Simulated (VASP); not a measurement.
# V (Im-3m) in VASP: single point with PBE

Aim: the single point of V with PBE.

Everything below comes from runs of VASP 6.6.1. Logs are shortened: lines on timing, memory, paths and dates and some standing lists are left out, and cuts for length are marked.

## (1) The cell of the first run

The structure is cubic, space group Im-3m (No. 229). Conventional cell: a = 2.997 Å, b = 2.997 Å, c = 2.997 Å, α = 90.00°, β = 90.00°, γ = 90.00°. V (site symmetry m-3m) has 14 V at 2.60 to 3.00 Å within 3.4 Å.

## (2) Single point, PBE

The input, INCAR:

```
PREC     = Accurate       # precision mode
ENCUT    = 500            # plane-wave cutoff, eV
EDIFF    = 1E-6           # SCF threshold, eV
ISMEAR   = 0              # smearing method
SIGMA    = 0.1            # smearing width, eV
LREAL    = False          # projectors in reciprocal space
LASPH    = True           # aspherical terms in the spheres
NELM     = 120            # most SCF steps
ALGO     = Normal         # electronic algorithm
ISIF     = 2              # what is computed and relaxed
LWAVE    = False          # write WAVECAR
LCHARG   = False          # write CHGCAR
GGA      = PE             # functional
NBANDS   = 12             # bands
GGA_COMPAT= False
```

The input, KPOINTS:

```
regular mesh
0
Gamma
  20 20 20
```

The input, POSCAR:

```
V
1.0
   -1.4986215447      1.4986215447      1.4986215447
    1.4986215447     -1.4986215447      1.4986215447
    1.4986215447      1.4986215447     -1.4986215447
V
1
Direct
    0.0000000000      0.0000000000      0.0000000000
```

Potentials or basis: VASP PAW PBE potentials, release 64 (V_sv).

Command:

```sh
$ cat potpaw_PBE.64/V_sv/POTCAR > POTCAR
$ mpirun -np 1 vasp_std > vasp.out
```

OUTCAR:

```text
PREC = Accurate
   ENCUT = 500
   EDIFF = 1E-6
   ISMEAR = 0
   LREAL = False
   LASPH = True
   NELM = 120
   ISIF = 2
   GGA = PE

 ion  position               nearest neighbor table
   1  0.000  0.000  0.000-

  LATTYP: Found a body centered cubic cell.
 ALAT       =     2.9972430894

  Lattice vectors:

 A1 = (  -1.4986215447,   1.4986215447,   1.4986215447)
 A2 = (   1.4986215447,  -1.4986215447,   1.4986215447)
 A3 = (   1.4986215447,   1.4986215447,  -1.4986215447)

Analysis of symmetry for initial positions (statically):
=====================================================================
 Subroutine PRICEL returns:
 Original cell was already a primitive cell.

 Routine SETGRP: Setting up the symmetry group for a
 body centered cubic supercell.

 Subroutine GETGRP returns: Found 48 space group operations
 (whereof 48 operations were pure point group operations)
 out of a pool of 48 trial point group operations.

The static configuration has the point symmetry O_h .

Analysis of symmetry for dynamics (positions and initial velocities):
=====================================================================
 Subroutine PRICEL returns:
 Original cell was already a primitive cell.

 Routine SETGRP: Setting up the symmetry group for a
 body centered cubic supercell.

 Subroutine GETGRP returns: Found 48 space group operations
 (whereof 48 operations were pure point group operations)
 out of a pool of 48 trial point group operations.

The dynamic configuration has the point symmetry O_h .

 Subroutine INISYM returns: Found 48 space group operations
 (whereof 48 operations are pure point group operations),
 and found     1 'primitive' translations

----------------------------------------------------------------------------------------

                                     Primitive cell

  volume of cell :      13.4628

  direct lattice vectors                    reciprocal lattice vectors
    -1.498621545  1.498621545  1.498621545     0.000000000  0.333639938  0.333639938
     1.498621545 -1.498621545  1.498621545     0.333639938  0.000000000  0.333639938
     1.498621545  1.498621545 -1.498621545     0.333639938  0.333639938  0.000000000

  length of vectors
     2.595688657  2.595688657  2.595688657     0.471838126  0.471838126  0.471838126

  position of ions in fractional coordinates (direct lattice)
     0.000000000  0.000000000  0.000000000

  ion indices of the primitive-cell ions
   primitive index   ion index
[... 74 lines left out ...]
   LREAL  =      F    real-space projection
   EDIFFG = 0.1E-04   stopping-criterion for IOM
   NSW    =      0    number of steps for IOM
   IBRION =     -1    ionic relax: 0-MD 1-quasi-New 2-CG
   NFREE  =      0    steps in history (QN), initial steepest desc. (CG)
   ISIF   =      2    stress and relaxation
   ISYM   =      2    0-nonsym 1-usesym 2-fastsym
   POTIM  = 0.5000    time-step for ionic-motion
   TEBEG  =    0.0;   TEEND  =   0.0 temperature during run
   PSTRESS=    0.0 pullay stress
   NELECT =      13.0000    total number of electrons
   NUPDOWN=      -1.0000    fix difference up-down
   EMIN   =  10.00;   EMAX   =-10.00  energy-range for DOS
   EFERMI =   0.00;   METHOD = LEGACY
   ISMEAR =     0;   SIGMA  =   0.10  broadening in eV -4-tet -1-fermi 0-gaus
   EFERMI_NEDOS =   21; number of points for ismear=-14 and -15
   IALGO  =     38    algorithm
   IMIX   =      4    mixing-type and parameters
     AMIX     =   0.40;   BMIX     =  1.00
     AMIX_MAG =   1.60;   BMIX_MAG =  1.00
  volume/ion in A,a.u.               =      13.46        90.85
  Fermi-wavevector in a.u.,A,eV,Ry     =   1.618120  3.057803 35.624289  2.618311
  Thomas-Fermi vector in A             =   2.712434
   LORBIT       =      0    0 simple, 1 ext, 2 COOP (PROOUT), +10 PAW based schemes
   GGA     = PE    functional components
   LHFCALC =     F    Hartree Fock is set to
   AEXX    =    0.0000 exact exchange contribution
   IVDW    =     0    specifies the selected vdW correction
   LEPSILON=     F    determine dielectric tensor
   LRPA    =     F    only Hartree local field effects (RPA)
 non-spin polarized calculation
 Gauss-broadening in eV      SIGMA  =   0.10
  energy-cutoff  :      500.00
  volume of cell :       13.46
 maximum number of plane-waves:       370
   NGX =  9   NGY =  9   NGZ =  9

 number of electron      12.9999990 magnetization

 Free energy of the ion-electron system (eV)
  ---------------------------------------------------
  ext. energy  EPLUGINS =         0.00000000
  ---------------------------------------------------
  free energy    TOTEN  =        -8.99664373 eV

  energy without entropy =       -8.98787046  energy(sigma->0) =       -8.99225710

 E-fermi :   9.7096     XC(G=0): -12.9078

 val. band max:        9.7083368374   @ k =  -0.3000   0.3000   0.1500
 cond. band min:       9.7122077943   @ k =   0.1000   0.0500   0.0500
 fundamental gap:      0.0038709569
 Fermi energy:         9.7096410364

 k-point     1 :       0.0000    0.0000    0.0000
  band No.  band energies     occupation
      1     -54.0091      2.00000
      2     -27.3090      2.00000
      3     -27.3090      2.00000
      4     -27.3090      2.00000
      5       3.1258      2.00000
      6      10.1230      0.00000
      7      10.1230      0.00000
      8      10.1230      0.00000
      9      12.1335      0.00000
     10      12.1335      0.00000
     11      30.2049      0.00000
     12      30.2049      0.00000
[... 331 lines left out ...]
 k-point    24 :       0.2500    0.1000    0.0000
  band No.  band energies     occupation
      1     -53.8723      2.00000
      2     -27.9161      2.00000
      3     -27.5042      2.00000
      4     -27.3438      2.00000
      5       6.1356      2.00000
      6       9.0604      2.00000
      7       9.4358      1.99989
      8      11.7575      0.00000
      9      12.4198      0.00000
     10      12.6806      0.00000
     11      24.3230      0.00000
     12      26.8102      0.00000

 [... further k-points ...]
[... 5 lines left out ...]
  --------------------------------------------------------------------------------------
  -------------------------------------------------------------------------------------
  Total        0.0061848      0.0061848      0.0061848     -0.0000000      0.0000000      0.0000000
  in kB        0.7360339      0.7360339      0.7360339     -0.0000000      0.0000000      0.0000000
  external PRESSURE =       0.7360339 kB  Pullay stress =       0.0000000 kB

 VOLUME and BASIS-vectors are now :
 -----------------------------------------------------------------------------
  energy-cutoff  :      500.00
  volume of cell :       13.46
      direct lattice vectors                 reciprocal lattice vectors
    -1.498621545  1.498621545  1.498621545     0.000000000  0.333639938  0.333639938
     1.498621545 -1.498621545  1.498621545     0.333639938  0.000000000  0.333639938
     1.498621545  1.498621545 -1.498621545     0.333639938  0.333639938  0.000000000

 POSITION                                       TOTAL-FORCE (eV/Angst)
 -----------------------------------------------------------------------------------
      0.00000      0.00000      0.00000        -0.000000     -0.000000      0.000000
 -----------------------------------------------------------------------------------
    total drift:                                0.000000     -0.000000      0.000000

  FREE ENERGIE OF THE ION-ELECTRON SYSTEM (eV)
  ---------------------------------------------------
  free  energy   TOTEN  =        -8.9966437323 eV

  energy  without entropy=       -8.9878704643  energy(sigma->0) =       -8.99225710
```

OSZICAR:

```text
N       E                     dE             d eps       ncg     rms          rms(c)
DAV:   1     0.889006048056E+02    0.88901E+02   -0.68926E+03  6164   0.115E+03
DAV:   2    -0.910652017054E+01   -0.98007E+02   -0.95134E+02  6308   0.326E+02
DAV:   3    -0.103829647109E+02   -0.12764E+01   -0.12740E+01  6732   0.433E+01
DAV:   4    -0.103892962465E+02   -0.63315E-02   -0.63315E-02  6684   0.326E+00
DAV:   5    -0.103893709666E+02   -0.74720E-04   -0.74719E-04  6676   0.334E-01    0.183E+01
DAV:   6    -0.902166864896E+01    0.13677E+01   -0.31527E+00  6396   0.295E+01    0.160E+00
DAV:   7    -0.900486527202E+01    0.16803E-01   -0.28110E-02  6428   0.210E+00    0.101E+00
DAV:   8    -0.899659059419E+01    0.82747E-02   -0.44504E-03  6612   0.100E+00    0.687E-02
DAV:   9    -0.899664079597E+01   -0.50202E-04   -0.17948E-04  6224   0.197E-01    0.335E-02
DAV:  10    -0.899664297150E+01   -0.21755E-05   -0.10105E-05  6596   0.471E-02    0.549E-03
DAV:  11    -0.899664373231E+01   -0.76081E-06   -0.79151E-07  3760   0.152E-02
   1 F= -.89966437E+01 E0= -.89922571E+01  d E =-.877327E-02
```

Run time: 15 s. Hardware: 1 thread of Intel Xeon 8481C, shared host; peak memory 0.16 GiB.

Results:

```yaml
Free_energy: -8.9966 eV
Pressure: 0.1 GPa
Band_gap_on_the_k_mesh: zero (an odd number of electrons rules out a gap without spin polarisation)
```
